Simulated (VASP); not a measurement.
Wanted: the native input for a VASP 6.6.1 run.

```yaml
Task: single point
Functional: PBE
Potentials_or_basis: VASP PAW PBE potentials, release 64 (Cd, O)
Cutoff: 520 eV
k_mesh: 6 × 6 × 2
Occupations: gaussian, width 0.1 eV
Spin: collinear spin, ferromagnetic start
Starting_moments: "[0.0, 1.0, 1.0, 1.0, 1.0, 1.0] μB"
Dipole_correction: no
Further_INCAR_settings: ALGO = Normal; EDIFF = 1e-07; NBANDS = 34
```

The structure of CdO5 lies in POSCAR:

```
CdO5
1.0
    2.7731475200      0.0000000000      0.0000000000
   -1.3865737600      2.4016162000      0.0000000000
    0.0000000000      0.0000000000     13.8765141800
Cd O
1 5
Direct
    0.0000000000      0.0000000000      0.0000000000
    0.6666666700      0.3333333300      0.1697627500
    0.0000000000      0.0000000000      0.3333671700
    0.6666666700      0.3333333300      0.5000000000
    0.0000000000      0.0000000000      0.6666328300
    0.6666666700      0.3333333300      0.8302372500
```

The cell was generated, and may not be a known phase.

The input as run:

INCAR

```
PREC = Accurate
ENCUT = 520
EDIFF = 1E-7
ISMEAR = 0
SIGMA = 0.1
LREAL = False
LASPH = True
NELM = 150
ALGO = Normal
ISIF = 2
LWAVE = False
LCHARG = True
ISPIN = 2
MAGMOM = 0 1 1 1 1 1
LORBIT = 11
GGA = PE
LELF = True
LVHAR = True
NBANDS = 34
```

KPOINTS

```
regular mesh
0
Gamma
  6 6 2
```

Potentials or basis: VASP PAW PBE potentials, release 64 (Cd, O).

Command:

```bash
$ cat potpaw_PBE.64/Cd/POTCAR potpaw_PBE.64/O/POTCAR > POTCAR
$ mpirun -np 1 vasp_std > vasp.out
```

Results of the run:

```json
{
 "Pressure": "-4.9 GPa",
 "Largest force": "0.718 eV/Å",
 "Net moment": "9.06 μB per cell",
 "Site moments": "Cd -0.03; O +1.30, +1.69, +1.66 (each value once) μB",
 "Valence electrons inside the program's atomic spheres": "Cd 10.31; O 4.61, 4.52, 4.53 (each value once)"
}
```

Caveat: the k points lie up to 0.44 Å⁻¹ apart.

Run time: 3.1 min on 1 thread of Intel(R) Xeon(R) Platinum 8488C (Sapphire Rapids), with other jobs on the host, peak memory 0.3 GiB.
